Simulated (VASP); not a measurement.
# AgS (F-43m) in VASP: a series of runs

The runs below take AgS through single point, relaxation of cell and atoms, with PBE.

Program: VASP 6.6.1. These are calculated values, not measurements. Logs are shortened: lines on timing, memory, paths and dates and some standing lists are left out, and cuts for length are marked.

### 1 The cell of the first run

The structure is cubic, space group F-43m (No. 216). The conventional cell has a = 5.696 Å, b = 5.696 Å, c = 5.696 Å, α = 90.00°, β = 90.00°, γ = 90.00°. Ag (site symmetry -43m) has 4 S at 2.47 Å within 3.3 Å. Within 3.3 Å of S (site symmetry -43m) lie 4 Ag at 2.47 Å.

### 2 Single point, PBE

File INCAR:

```
PREC = Accurate
ENCUT = 500
EDIFF = 1E-6
ISMEAR = 0
SIGMA = 0.1
LREAL = False
LASPH = True
NELM = 120
ALGO = Normal
ISIF = 2
LWAVE = False
LCHARG = True
GGA = PE
LELF = True
LVHAR = True
NBANDS = 16
GGA_COMPAT = False
```

File KPOINTS:

```
Automatic mesh
0
Gamma
  12 12 12
```

File POSCAR:

```
AgS
1.0
    0.0000000000      2.8479481078      2.8479481078
    2.8479481078      0.0000000000      2.8479481078
    2.8479481078      2.8479481078      0.0000000000
Ag S
1 1
Direct
    0.0000000000      0.0000000000      0.0000000000
    0.2500000000      0.2500000000      0.2500000000
```

Potentials or basis: VASP PAW PBE potentials, release 64 (Ag, S).

Launch:

```
$ cat potpaw_PBE.64/Ag/POTCAR potpaw_PBE.64/S/POTCAR > POTCAR
$ mpirun -np 1 vasp_std > vasp.out
```

OUTCAR:

```text
PREC = Accurate
   ENCUT = 500
   EDIFF = 1E-6
   ISMEAR = 0
   LREAL = False
   LASPH = True
   NELM = 120
   ISIF = 2
   GGA = PE

 ion  position               nearest neighbor table
   1  0.000  0.000  0.000-   2 2.47   2 2.47   2 2.47   2 2.47
   2  0.250  0.250  0.250-   1 2.47   1 2.47   1 2.47   1 2.47

  LATTYP: Found a face centered cubic cell.
 ALAT       =     5.6958962156

  Lattice vectors:

 A1 = (   0.0000000000,   2.8479481078,   2.8479481078)
 A2 = (   2.8479481078,   0.0000000000,   2.8479481078)
 A3 = (   2.8479481078,   2.8479481078,   0.0000000000)

Analysis of symmetry for initial positions (statically):
=====================================================================
 Subroutine PRICEL returns:
 Original cell was already a primitive cell.

 Routine SETGRP: Setting up the symmetry group for a
 face centered cubic supercell.

 Subroutine GETGRP returns: Found 24 space group operations
 (whereof 24 operations were pure point group operations)
 out of a pool of 48 trial point group operations.

The static configuration has the point symmetry T_d .

Analysis of symmetry for dynamics (positions and initial velocities):
=====================================================================
 Subroutine PRICEL returns:
 Original cell was already a primitive cell.

 Routine SETGRP: Setting up the symmetry group for a
 face centered cubic supercell.

 Subroutine GETGRP returns: Found 24 space group operations
 (whereof 24 operations were pure point group operations)
 out of a pool of 48 trial point group operations.

The dynamic configuration has the point symmetry T_d .

 Subroutine INISYM returns: Found 24 space group operations
 (whereof 24 operations are pure point group operations),
 and found     1 'primitive' translations

----------------------------------------------------------------------------------------

                                     Primitive cell

  volume of cell :      46.1983

  direct lattice vectors                    reciprocal lattice vectors
     0.000000000  2.847948108  2.847948108    -0.175564997  0.175564997  0.175564997
     2.847948108  0.000000000  2.847948108     0.175564997 -0.175564997  0.175564997
     2.847948108  2.847948108  0.000000000     0.175564997  0.175564997 -0.175564997

  length of vectors
     4.027606839  4.027606839  4.027606839     0.304087494  0.304087494  0.304087494

  position of ions in fractional coordinates (direct lattice)
     0.000000000  0.000000000  0.000000000
     0.250000000  0.250000000  0.250000000

  ion indices of the primitive-cell ions
   primitive index   ion index
                 1           1
                 2           2

----------------------------------------------------------------------------------------

 KPOINTS: Automatic mesh

Automatic generation of k-mesh.
 Grid dimensions read from file:
 generate k-points for:   12   12   12

 Generating k-lattice:

  Cartesian coordinates                     Fractional coordinates (reciprocal lattice)
    -0.014630416  0.014630416  0.014630416     0.083333333  0.000000000  0.000000000
     0.014630416 -0.014630416  0.014630416     0.000000000  0.083333333  0.000000000
     0.014630416  0.014630416 -0.014630416     0.000000000  0.000000000  0.083333333

  Length of vectors
     0.025340625  0.025340625  0.025340625

  Shift w.r.t. Gamma in fractional coordinates (k-lattice)
     0.000000000  0.000000000  0.000000000

 Subroutine IBZKPT returns following result:
 ===========================================

 Found     72 irreducible k-points:

 Following reciprocal coordinates:
            Coordinates               Weight
  0.000000  0.000000  0.000000      1.000000
  0.083333  0.000000  0.000000      8.000000
  0.166667  0.000000  0.000000      8.000000
  0.250000  0.000000  0.000000      8.000000
  0.333333  0.000000  0.000000      8.000000
  0.416667  0.000000  0.000000      8.000000
[... 16 lines left out ...]
  0.500000  0.166667  0.000000     24.000000
 -0.416667  0.166667  0.000000     24.000000
 [... further k-points ...]
   k-points           NKPTS =     72   k-points in BZ     NKDIM =     72   number of bands    NBANDS=     16
   number of dos      NEDOS =    301   number of ions     NIONS =      2
   total plane-waves  NPLWV =  27000
   dimension x,y,z NGX =    30 NGY =   30 NGZ =   30
   dimension x,y,z NGXF=    60 NGYF=   60 NGZF=   60
   ions per type =               1   1
   NGX,Y,Z   is equivalent  to a cutoff of  12.38, 12.38, 12.38 a.u.
   NGXF,Y,Z  is equivalent  to a cutoff of  24.77, 24.77, 24.77 a.u.
 SYSTEM =  unknown system
   PREC   = accura    normal or accurate (medium, high low for compatibility)
   ISTART =      0    job   : 0-new  1-cont  2-samecut
   ICHARG =      2    charge: 1-file 2-atom 10-const
   ISPIN  =      1    spin polarized calculation?
   LNONCOLLINEAR =      F non collinear calculations
   LSORBIT =      F    spin-orbit coupling
   LASPH  =      T    aspherical Exc in radial PAW
   ENCUT  =  500.0 eV  36.75 Ry    6.06 a.u.   7.34  7.34  7.34*2*pi/ulx,y,z
   NELM   =    120;   NELMIN=  2; NELMDL= -5     # of ELM steps
   EDIFF  = 0.1E-05   stopping-criterion for ELM
   LREAL  =      F    real-space projection
   EDIFFG = 0.1E-04   stopping-criterion for IOM
   NSW    =      0    number of steps for IOM
   IBRION =     -1    ionic relax: 0-MD 1-quasi-New 2-CG
   NFREE  =      0    steps in history (QN), initial steepest desc. (CG)
   ISIF   =      2    stress and relaxation
   ISYM   =      2    0-nonsym 1-usesym 2-fastsym
   POTIM  = 0.5000    time-step for ionic-motion
   TEBEG  =    0.0;   TEEND  =   0.0 temperature during run
   PSTRESS=    0.0 pullay stress
   NELECT =      17.0000    total number of electrons
   NUPDOWN=      -1.0000    fix difference up-down
   EMIN   =  10.00;   EMAX   =-10.00  energy-range for DOS
   EFERMI =   0.00;   METHOD = LEGACY
   ISMEAR =     0;   SIGMA  =   0.10  broadening in eV -4-tet -1-fermi 0-gaus
   EFERMI_NEDOS =   21; number of points for ismear=-14 and -15
   IALGO  =     38    algorithm
   IMIX   =      4    mixing-type and parameters
     AMIX     =   0.40;   BMIX     =  1.00
     AMIX_MAG =   1.60;   BMIX_MAG =  1.00
  volume/ion in A,a.u.               =      23.10       155.88
  Fermi-wavevector in a.u.,A,eV,Ry     =   1.173138  2.216909 18.725053  1.376253
  Thomas-Fermi vector in A             =   2.309556
   LORBIT       =      0    0 simple, 1 ext, 2 COOP (PROOUT), +10 PAW based schemes
   GGA     = PE    functional components
   LHFCALC =     F    Hartree Fock is set to
   AEXX    =    0.0000 exact exchange contribution
   IVDW    =     0    specifies the selected vdW correction
   LEPSILON=     F    determine dielectric tensor
   LRPA    =     F    only Hartree local field effects (RPA)
 non-spin polarized calculation
 Gauss-broadening in eV      SIGMA  =   0.10
  energy-cutoff  :      500.00
  volume of cell :       46.20
 maximum number of plane-waves:      1211
 NGX is ok and might be reduce to    30
   NGX = 15   NGY = 15   NGZ = 15

 number of electron      17.0000000 magnetization

 Free energy of the ion-electron system (eV)
  ---------------------------------------------------
  ext. energy  EPLUGINS =         0.00000000
  ---------------------------------------------------
  free energy    TOTEN  =        -6.54564433 eV

  energy without entropy =       -6.53586099  energy(sigma->0) =       -6.54075266

 E-fermi :   3.4877     XC(G=0):  -9.4866

 val. band max:        3.4753095070   @ k =   0.5000   0.0833   0.0000
 cond. band min:       3.4997752831   @ k =   0.1667   0.0833   0.0000
 fundamental gap:      0.0244657761
 Fermi energy:         3.4877485766

 k-point     1 :       0.0000    0.0000    0.0000
  band No.  band energies     occupation
      1      -9.2190      2.00000
      2      -1.4861      2.00000
      3      -1.4861      2.00000
      4      -1.4861      2.00000
      5      -0.0907      2.00000
      6      -0.0907      2.00000
[... 8 lines left out ...]
     15      15.9488      0.00000
     16      16.6999      0.00000

 k-point     2 :       0.0833    0.0000    0.0000
  band No.  band energies     occupation
      1      -9.1870      2.00000
      2      -1.4880      2.00000
      3      -1.4661      2.00000
      4      -1.4661      2.00000
      5      -0.0937      2.00000
      6      -0.0937      2.00000
[... 8 lines left out ...]
     15      15.6107      0.00000
     16      16.9365      0.00000

 k-point     3 :       0.1667    0.0000    0.0000
  band No.  band energies     occupation
      1      -9.0982      2.00000
      2      -1.4765      2.00000
      3      -1.4127      2.00000
      4      -1.4127      2.00000
      5      -0.0975      2.00000
      6      -0.0975      2.00000
[... 8 lines left out ...]
     15      15.1665      0.00000
     16      16.5716      0.00000

 k-point     4 :       0.2500    0.0000    0.0000
  band No.  band energies     occupation
      1      -8.9738      2.00000
      2      -1.4098      2.00000
      3      -1.3440      2.00000
      4      -1.3440      2.00000
      5      -0.0893      2.00000
      6      -0.0893      2.00000
[... 8 lines left out ...]
     15      15.0955      0.00000
     16      16.0647      0.00000

 k-point     5 :       0.3333    0.0000    0.0000
  band No.  band energies     occupation
      1      -8.8457      2.00000
      2      -1.2827      2.00000
      3      -1.2827      2.00000
      4      -1.2424      2.00000
      5      -0.0617      2.00000
      6      -0.0617      2.00000
[... 8 lines left out ...]
     15      15.5308      0.00000
     16      15.7623      0.00000

 k-point     6 :       0.4167    0.0000    0.0000
  band No.  band energies     occupation
      1      -8.7496      2.00000
      2      -1.2439      2.00000
      3      -1.2439      2.00000
      4      -0.9631      2.00000
      5      -0.0260      2.00000
      6      -0.0260      2.00000
[... 8 lines left out ...]
     15      16.2893      0.00000
     16      16.2893      0.00000

 k-point     7 :       0.5000    0.0000    0.0000
  band No.  band energies     occupation
      1      -8.7139      2.00000
      2      -1.2312      2.00000
      3      -1.2312      2.00000
      4      -0.7493      2.00000
      5      -0.0090      2.00000
      6      -0.0090      2.00000
[... 8 lines left out ...]
     15      16.7770      0.00000
     16      16.7770      0.00000

 k-point     8 :       0.0833    0.0833    0.0000
  band No.  band energies     occupation
      1      -9.1763      2.00000
      2      -1.5072      2.00000
      3      -1.4497      2.00000
      4      -1.4497      2.00000
      5      -0.1126      2.00000
      6      -0.0775      2.00000
[... 8 lines left out ...]
     15      15.9512      0.00000
     16      17.2557      0.00000

 k-point     9 :       0.1667    0.0833    0.0000
  band No.  band energies     occupation
      1      -9.1065      2.00000
      2      -1.5139      2.00000
      3      -1.4015      2.00000
      4      -1.3973      2.00000
      5      -0.1323      2.00000
      6      -0.0665      2.00000
[... 8 lines left out ...]
     15      15.7357      0.00000
     16      17.3541      0.00000
[... 172 lines left out ...]
 k-point    19 :       0.1667    0.1667    0.0000
  band No.  band energies     occupation
      1      -9.0582      2.00000
      2      -1.5540      2.00000
      3      -1.3422      2.00000
      4      -1.3422      2.00000
      5      -0.1666      2.00000
      6      -0.0415      2.00000
[... 8 lines left out ...]
     15      15.9586      0.00000
     16      18.5496      0.00000

 k-point    20 :       0.2500    0.1667    0.0000
  band No.  band energies     occupation
      1      -8.9648      2.00000
      2      -1.5512      2.00000
      3      -1.2638      2.00000
      4      -1.2636      2.00000
      5      -0.1846      2.00000
      6      -0.0199      2.00000
[... 8 lines left out ...]
     15      15.9087      0.00000
     16      18.1956      0.00000

 k-point    21 :       0.3333    0.1667    0.0000
  band No.  band energies     occupation
      1      -8.8495      2.00000
      2      -1.4802      2.00000
      3      -1.1860      2.00000
      4      -1.1701      2.00000
      5      -0.1632      2.00000
      6       0.0019      2.00000
[... 8 lines left out ...]
     15      16.0780      0.00000
     16      17.7368      0.00000

 k-point    22 :       0.4167    0.1667    0.0000
  band No.  band energies     occupation
      1      -8.7431      2.00000
      2      -1.3592      2.00000
      3      -1.1324      2.00000
      4      -1.0285      2.00000
      5      -0.0885      2.00000
      6       0.0164      2.00000
[... 8 lines left out ...]
     15      16.5692      0.00000
     16      17.5354      0.00000

 k-point    23 :       0.5000    0.1667    0.0000
  band No.  band energies     occupation
      1      -8.6756      2.00000
      2      -1.2735      2.00000
      3      -1.1132      2.00000
      4      -0.7797      2.00000
      5       0.0041      2.00000
      6       0.0208      2.00000
[... 8 lines left out ...]
     15      16.7998      0.00000
     16      17.4109      0.00000

 k-point    24 :      -0.4167    0.1667    0.0000
  band No.  band energies     occupation
      1      -8.6668      2.00000
      2      -1.2388      2.00000
      3      -1.1278      2.00000
      4      -0.6792      2.00000
      5      -0.0426      2.00000
      6      -0.0119      2.00000
[... 8 lines left out ...]
     15      16.1359      0.00000
     16      17.1800      0.00000

 [... further k-points ...]

------------------------ aborting loop because EDIFF is reached ----------------------------------------

  FORCE on cell =-STRESS in cart. coord.  units (eV):
  Direction    XX          YY          ZZ          XY          YZ          ZX
  --------------------------------------------------------------------------------------
  -------------------------------------------------------------------------------------
  Total       -0.0253819     -0.0253819     -0.0253819      0.0000000     -0.0000000     -0.0000000
  in kB       -0.8802545     -0.8802545     -0.8802545      0.0000000     -0.0000000     -0.0000000
  external PRESSURE =      -0.8802545 kB  Pullay stress =       0.0000000 kB

 VOLUME and BASIS-vectors are now :
 -----------------------------------------------------------------------------
  energy-cutoff  :      500.00
  volume of cell :       46.20
      direct lattice vectors                 reciprocal lattice vectors
     0.000000000  2.847948108  2.847948108    -0.175564997  0.175564997  0.175564997
     2.847948108  0.000000000  2.847948108     0.175564997 -0.175564997  0.175564997
     2.847948108  2.847948108  0.000000000     0.175564997  0.175564997 -0.175564997

 POSITION                                       TOTAL-FORCE (eV/Angst)
 -----------------------------------------------------------------------------------
      0.00000      0.00000      0.00000         0.000000      0.000000      0.000000
      1.42397      1.42397      1.42397        -0.000000     -0.000000     -0.000000
 -----------------------------------------------------------------------------------
    total drift:                                0.000000      0.000000      0.000000

  FREE ENERGIE OF THE ION-ELECTRON SYSTEM (eV)
  ---------------------------------------------------
  free  energy   TOTEN  =        -6.5456443329 eV

  energy  without entropy=       -6.5358609924  energy(sigma->0) =       -6.54075266
```

It took 88 s on 1 thread of Intel Xeon 8259CL, shared host; peak memory 0.2 GiB.

Results:

- Free energy: -6.5456 eV
- Pressure: -0.1 GPa
- Band gap on the k mesh: zero (an odd number of electrons rules out a gap without spin polarisation)

Caveat: an odd number of electrons without spin polarisation forces a metal; a magnetic or distorted state may lie lower.

(Continued in part 2 of 3.)

The gap in the log of VASP goes by the Fermi energy; the results here count the filled bands.